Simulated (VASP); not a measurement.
Wanted: the native input for a VASP 6.6.1 run.

```
Task                   : single point
Functional             : r2SCAN
Potentials or basis    : VASP PAW PBE potentials, release 64 (Mg_sv, O)
Cutoff                 : 920 eV
k mesh                 : 12 × 12 × 12
Occupations            : gaussian, width 0.05 eV
Spin                   : no spin polarisation
Dipole correction      : no
Further INCAR settings : ALGO = Normal; EDIFF = 1e-06; NBANDS = 18
```

Crystal: MgO2.

```
CELL_PARAMETERS angstrom
1.58069 0.91261 3.54639
-1.58069 0.91261 3.54639
0.00000 -1.82522 3.54639
ATOMIC_POSITIONS crystal
Mg 0.00000 0.00000 0.00000
O 0.42879 0.42879 0.42879
O 0.57121 0.57121 0.57121
```

This cell differs from its parent crystal: strain -0.015 along x and y, +0.015 along z.

These files were run (other wordings do the same):

POSCAR

```
MgO2
1.0
    1.5806896008      0.9126115665      3.5463885580
   -1.5806896008      0.9126115665      3.5463885580
    0.0000000000     -1.8252231330      3.5463885580
Mg O
1 2
Direct
    0.0000000000      0.0000000000      0.0000000000
    0.4287860000      0.4287860000      0.4287860000
    0.5712140000      0.5712140000      0.5712140000
```

INCAR.step1

```
SYSTEM = MgO2
  PREC = Accurate
  ENCUT = 920
  ISMEAR = 0
  SIGMA = 0.05
  LREAL = .FALSE.
  LASPH = .TRUE.
  NELM = 120
  NBANDS = 18
  GGA = PE
  ALGO = Normal
  EDIFF = 1E-5
  LWAVE = .TRUE.
  LCHARG = .FALSE.
  GGA_COMPAT = .FALSE.
```

INCAR.step2

```
SYSTEM = MgO2
  PREC = Accurate
  ENCUT = 920
  EDIFF = 1E-6
  ISMEAR = 0
  SIGMA = 0.05
  LREAL = .FALSE.
  LASPH = .TRUE.
  NELM = 120
  ALGO = Normal
  ISIF = 2
  LWAVE = .FALSE.
  LCHARG = .TRUE.
  METAGGA = R2SCAN
  LMIXTAU = .TRUE.
  LELF = .TRUE.
  LVHAR = .TRUE.
  NBANDS = 18
  ISTART = 1
  GGA_COMPAT = .FALSE.
```

KPOINTS

```
regular mesh
0
G
  12 12 12
  0 0 0
```

Potentials or basis: VASP PAW PBE potentials, release 64 (Mg_sv, O).

The run is started by

```console
$ cat potpaw_PBE.64/Mg_sv/POTCAR potpaw_PBE.64/O/POTCAR > POTCAR
$ cp INCAR.step1 INCAR
$ mpirun -np 1 vasp_std > vasp.out
$ cp INCAR.step2 INCAR
$ mpirun -np 1 vasp_std > vasp.out
```

Results of the run:

```json
{
  "Pressure": "-4.3 GPa",
  "Largest force": "0.599 eV/Å",
  "Band gap on the k mesh": "2.57 eV"
}
```

Caveat: the cell differs from its parent crystal (strain -0.015 along x and y, +0.015 along z); the stress differs along the axes, from -12 to -0 GPa; the PAW data sets were made with another functional, which shifts forces and pressure a little.

Run time: 11 min on 1 thread of AMD EPYC 9R45 96-Core Processor (Zen 5), on a shared host, peak memory 0.37 GiB.
